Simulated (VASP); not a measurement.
Lu: single point with PBEsol

Crystal: Lu.

```
CELL_PARAMETERS angstrom
3.53314 0.00000 0.00000
-1.76657 3.05979 0.00000
0.00000 0.00000 5.60347
ATOMIC_POSITIONS crystal
Lu 0.33333 0.66667 0.25000
Lu 0.66667 0.33333 0.75000
```

| Item | Value |
| --- | --- |
| Program | VASP 6.6.1 |
| Task | single point |
| Functional | PBEsol |
| Potentials or basis | VASP PAW PBE potentials, release 64 (Lu) |
| Cutoff | 520 eV |
| k mesh | 13 × 13 × 8 |
| Occupations | fermi-dirac, width 0.03 eV |
| Spin | no spin polarisation |
| Dipole correction | no |
| Further INCAR settings | ALGO = Normal; EDIFF = 1e-06; NBANDS = 32 |

The pressure is -4.0 GPa and the band gap on the k mesh is zero (bands 25 and 26 overlap by 1.69 eV).

Stress tensor (GPa, compression positive):
```
-3.61  0.00  0.00
 0.00 -3.61  0.00
 0.00  0.00 -4.70
```

Levels at points of the mesh, in eV from the Fermi level:
```csv
k point,band 23,band 24,band 25,band 26,band 27,band 28
"(0.00, 0.00, 0.00)",-4.92,-2.39,0.48,2.16,2.16,2.41
"(0.00, 0.00, 0.50)",-4.35,-4.35,1.12,1.12,2.09,2.09
```

Wall time 95 s on 1 thread of Intel(R) Xeon(R) 6975P-C (Granite Rapids), with other jobs on the host, peak memory 0.3 GiB.

Caveat: the cell stands under tension; the PAW data sets were made with another functional, which shifts forces and pressure a little; spin-orbit coupling is left out, which moves the levels of the heavy elements.
